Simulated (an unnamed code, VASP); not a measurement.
**Two plane-wave programs on WSe2**

File INCAR:

```
SYSTEM = WSe2
PREC = Accurate ; ENCUT = 520
EDIFF = 1E-6 ; ISMEAR = 0
SIGMA = 0.05 ; LREAL = .FALSE.
LASPH = .TRUE. ; NELM = 100
ALGO = Normal ; ISIF = 2
LWAVE = .FALSE. ; LCHARG = .FALSE.
GGA = PE ; NBANDS = 64
```

KPOINTS

```
regular mesh
0
G
  12 12 1
  0 0 0
```

File POSCAR:

```
WSe2
1.0
    3.3206779314      0.0000000000      0.0000000000
   -1.6603389657      2.8757914463      0.0000000000
    0.0000000000      0.0000000000     38.7701078913
W Se
4 8
Direct
    0.6666666667      0.3333333333      0.9017078408
    0.6666666667      0.3333333333      0.2946354236
    0.3333333333      0.6666666667      0.7053645764
    0.3333333333      0.6666666667      0.0982921592
    0.3333333333      0.6666666667      0.9449957770
    0.3333333333      0.6666666667      0.3379184716
    0.6666666667      0.3333333333      0.7486532095
    0.6666666667      0.3333333333      0.1415801562
    0.3333333333      0.6666666667      0.8584198438
    0.3333333333      0.6666666667      0.2513467905
    0.6666666667      0.3333333333      0.6620815284
    0.6666666667      0.3333333333      0.0550042230
```

Input for the unnamed code:

```yaml
crystal:
  lattice:
    - [3.3206779314, 0.0, 0.0]
    - [-1.6603389657, 2.8757914463, 0.0]
    - [0.0, 0.0, 38.7701078913]
  atoms:
    - { symbol: W, position: [0.6666666667, 0.3333333333, 0.9017078408] }
    - { symbol: W, position: [0.6666666667, 0.3333333333, 0.2946354236] }
    - { symbol: W, position: [0.3333333333, 0.6666666667, 0.7053645764] }
    - { symbol: W, position: [0.3333333333, 0.6666666667, 0.0982921592] }
    - { symbol: Se, position: [0.3333333333, 0.6666666667, 0.944995777] }
    - { symbol: Se, position: [0.3333333333, 0.6666666667, 0.3379184716] }
    - { symbol: Se, position: [0.6666666667, 0.3333333333, 0.7486532095] }
    - { symbol: Se, position: [0.6666666667, 0.3333333333, 0.1415801562] }
    - { symbol: Se, position: [0.3333333333, 0.6666666667, 0.8584198438] }
    - { symbol: Se, position: [0.3333333333, 0.6666666667, 0.2513467905] }
    - { symbol: Se, position: [0.6666666667, 0.3333333333, 0.6620815284] }
    - { symbol: Se, position: [0.6666666667, 0.3333333333, 0.055004223] }
basis:
  ecutwfc: 420
kpoints:
  mp_grid: { grid: [12, 12, 1] }
hamiltonian:
  xc: pbe
scf:
  occupations: { method: gaussian, width: 0.05 }
output:
  forces: true
  stress: true
  eigenvalues: true
  write_density: true
  write_potential: true
  elf: true
  volumetric_format: npy
```

Alike in both runs: task single point; functional PBE; k mesh 12 × 12 × 1; occupations gaussian, width 0.05 eV; no spin polarisation.

```csv
,VASP,unnamed code
version,VASP 6.6.1,unnamed code
potentials or method,"VASP PAW PBE potentials, release 64 (W_sv, Se)","scalar-relativistic, plane waves, PAW"
plane-wave cutoff (eV),520,420
valence electrons in the cell,104,184
```

|  | VASP | unnamed code | unnamed code less VASP |
| --- | --- | --- | --- |
| gap on the k mesh at the Fermi level (eV) | 1.51 | 1.51 | -0.001 |
| least direct gap on the mesh (eV) | 1.53 | 1.53 | +0.003 |
| rms of the force components (eV/Å) | 0.021 | 0.000 | -0.0205 |

Atom by atom the forces differ by 0.021 eV/Å (rms over components). With one functional, cell and mesh, what is left measures potentials, basis and numerics. VASP's potentials hold 104 valence electrons a cell and the unnamed code's 184, so a difference there can come from the potentials and not from the codes. The unnamed code's warnings: xc potential rough in thin density.

Neither program's run includes spin-orbit coupling.

How long it took:

|  | unnamed code | VASP |
| --- | --- | --- |
| wall time | 38 s | not given |
| run on | 4 threads | 1 core |
| processor | Intel Xeon at 2.5 GHz (Skylake/Cascade Lake) | Intel Xeon Platinum 8488C (Sapphire Rapids) |
| launch command | `dft run input.yaml --threads 4 --pin off --max-ram 9216MiB --backend cpu --events-out ev --progress --plain --runs-dir out` | `mpirun -np 1 vasp_std > vasp.out` |

Each time is that of a single run on a host shared with other jobs, which can slow it. A time includes anything else that the run computed. The unnamed code was a development build.
